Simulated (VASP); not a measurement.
Wanted: the native input for a VASP 6.6.1 run.

```
Task                   : single point
Functional             : PBE
Dispersion             : D3(BJ)
Potentials or basis    : VASP PAW PBE potentials, release 64 (Hf_pv, O, Cl)
Cutoff                 : 520 eV
k mesh                 : 1 × 1 × 1
Occupations            : gaussian, width 0.03 eV
Spin                   : no spin polarisation
Dipole correction      : no
Further INCAR settings : LREAL = Auto; ALGO = Normal; EDIFF = 1e-06; NBANDS = 252; NELMDL = -8
```

The structure of Hf19Cl4O36 lies in POSCAR:

```
Hf19Cl4O36
1.0
   10.7763070000      0.0000000000      0.0000000000
    5.3881540000      9.3325560000      0.0000000000
    0.0000000000      0.0000000000     19.8994090000
Hf O Cl
19 36 4
Direct
    0.8888890036      0.2222219722      0.1624789962
    0.2222220276      0.2222219722      0.1624789962
    0.5555559796      0.2222219722      0.1624789962
    0.8888890224      0.5555559484      0.1624789962
    0.2222220464      0.5555559484      0.1624789962
    0.5555559984      0.5555559484      0.1624789962
    0.8888890594      0.8888889603      0.1624789962
    0.2222219906      0.8888889603      0.1624789962
    0.5555560354      0.8888889603      0.1624789962
   -0.0031722295      0.0016968556      0.3051989132
    0.3343501391      0.0041638111      0.3045643215
    0.6669815372     -0.0006272665      0.3050318731
   -0.0009483007      0.3347031617      0.3046828677
    0.3322565234      0.3284673566      0.3047646289
    0.6733933235      0.3271355671      0.3044531122
    0.0005951597      0.6657256597      0.3051528314
    0.3250917065      0.6868166663      0.3069008230
    0.6678795083      0.6673568313      0.3050351395
    0.4510207638      0.3941525773      0.4695754532
    0.1069326597      0.4453484126      0.3403736764
    0.4645368182      0.3887317687      0.3654898495
    0.7796252552      0.4440262668      0.3429260135
    0.1073509916      0.7821201394      0.3440933346
    0.4450252983      0.7899061093      0.3378525463
    0.7792398503      0.7749151465      0.3446137521
    0.1104392920      0.1122800656      0.3427810344
    0.4425819226      0.1084809992      0.3418653288
    0.7828071104      0.1086554423      0.3419856841
    0.0000000000      0.0000000000      0.1993260202
    0.3333330240      0.0000000000      0.1993260202
    0.6666669760      0.0000000000      0.1993260202
    0.0000000370      0.3333330119      0.1993260202
    0.3333329682      0.3333330119      0.1993260202
    0.6666670130      0.3333330119      0.1993260202
   -0.0000000370      0.6666669881      0.1993260202
    0.3333329870      0.6666669881      0.1993260202
    0.6666670318      0.6666669881      0.1993260202
    0.8876557885      0.2230815438      0.2672668319
    0.2212928244      0.2236867371      0.2669842104
    0.5551537448      0.2239751896      0.2666735479
    0.8868892285      0.5578248874      0.2667173683
    0.2360997122      0.5516425511      0.2723692447
    0.5461850688      0.5494531187      0.2730588130
    0.8880129510      0.8875822443      0.2674309574
    0.2202614905      0.8897256014      0.2676728741
    0.5607944739      0.8892788857      0.2663128337
    0.7777779724      0.7777780278      0.1256320225
    0.1111109964      0.7777780278      0.1256320225
    0.4444440204      0.7777780278      0.1256320225
    0.7777780094      0.1111110397      0.1256320225
    0.1111109406      0.1111110397      0.1256320225
    0.4444439646      0.1111110397      0.1256320225
    0.7777779536      0.4444440516      0.1256320225
    0.1111109776      0.4444440516      0.1256320225
    0.4444440016      0.4444440516      0.1256320225
    0.2135079320      0.4529482598      0.4819681328
    0.6047335787      0.1404719136      0.4730226913
    0.4394218745      0.6237982392      0.4436023703
    0.5145722610      0.4213408417      0.5805706089
```

These files were run (other wordings do the same):

INCAR

```
SYSTEM = Hf19Cl4O36
PREC     = Accurate       ! precision mode
ENCUT    = 520            ! plane-wave cutoff, eV
EDIFF    = 1E-6           ! SCF threshold, eV
ISMEAR   = 0              ! smearing method
SIGMA    = 0.03           ! smearing width, eV
LREAL    = Auto         
LASPH    = .TRUE.         ! aspherical terms in the spheres
NELM     = 120            ! most SCF steps
ALGO     = Normal         ! electronic algorithm
ISIF     = 2              ! what is computed and relaxed
LWAVE    = .FALSE.        ! write WAVECAR
LCHARG   = .FALSE.        ! write CHGCAR
GGA      = PE             ! functional
IVDW     = 12             ! dispersion correction
NBANDS   = 252            ! bands
GGA_COMPAT= .FALSE.      
NELMDL   = -8
```

KPOINTS

```
Automatic mesh
0
G
  1 1 1
  0 0 0
```

Potentials or basis: VASP PAW PBE potentials, release 64 (Hf_pv, O, Cl).

Command:

```bash
$ cat potpaw_PBE.64/Hf_pv/POTCAR potpaw_PBE.64/O/POTCAR potpaw_PBE.64/Cl/POTCAR > POTCAR
$ mpirun -np 1 vasp_gam > vasp.out
```

It gave:

```yaml
Largest_force: 1.026 eV/Å
Band_gap_on_the_k_mesh: 4.00 eV
Dispersion_energy_per_atom: -0.154 eV
```

Caveat: the k points lie up to 0.67 Å⁻¹ apart; spin-orbit coupling is left out, which moves the levels of the heavy elements.

Run time: 21 min on 1 thread of AMD EPYC 7R13 Processor (Zen 3), with other jobs on the host, peak memory 1.7 GiB.
